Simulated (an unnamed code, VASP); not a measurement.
LaMnIn in VASP and in the unnamed code

```
La In Mn
1.0
     4.59334    0.00000    0.00000
    -2.29667    3.97795    0.00000
     0.00000    0.00000    4.09656
La In Mn
1 1 1
Direct
  0.00000 0.00000 0.00000
  0.33333 0.66667 0.50000
  0.66667 0.33333 0.50000
```

Alike in both runs: task single point; functional PBE; k mesh 6 × 6 × 6; occupations fermi-dirac, width 0.05 eV; collinear spin; fixed moment 4 μB.

|  | VASP | unnamed code |
| --- | --- | --- |
| version | VASP 6.6.1 | unnamed code |
| potentials or method | VASP PAW PBE potentials, release 64 (La, In_d, Mn_sv) | unnamed-code PAW |
| plane-wave cutoff (eV) | 680 | 420 |
| valence electrons in the cell | 39 | 39 |

```tsv
	VASP	unnamed code	unnamed code less VASP
pressure (GPa)	5.6	5.7	+0.16
traceless stress, the component that is largest in VASP (GPa)	-3.72	-3.74	-0.018
net moment per atom (μB)	1.33	1.33	0.000
size of the moment on the site where the two differ most (μB)	3.49	3.68	+0.186
```

Site moments also hang on the region over which each program counts them. With one functional, cell and mesh, what is left measures potentials, basis and numerics.

Spin-orbit coupling is off throughout.

Run times:

- unnamed code: 7.9 s of wall time on 2 threads of an Arm Neoverse V1, started by `dft run input.yaml --threads 2 --pin off --max-ram 5632MiB --backend cpu --events-out ev --progress --plain --runs-dir out`.

Each time is that of a single run on a host shared with other jobs, which can slow it. A run may also have computed things that aren't shown. The unnamed code was a development build.
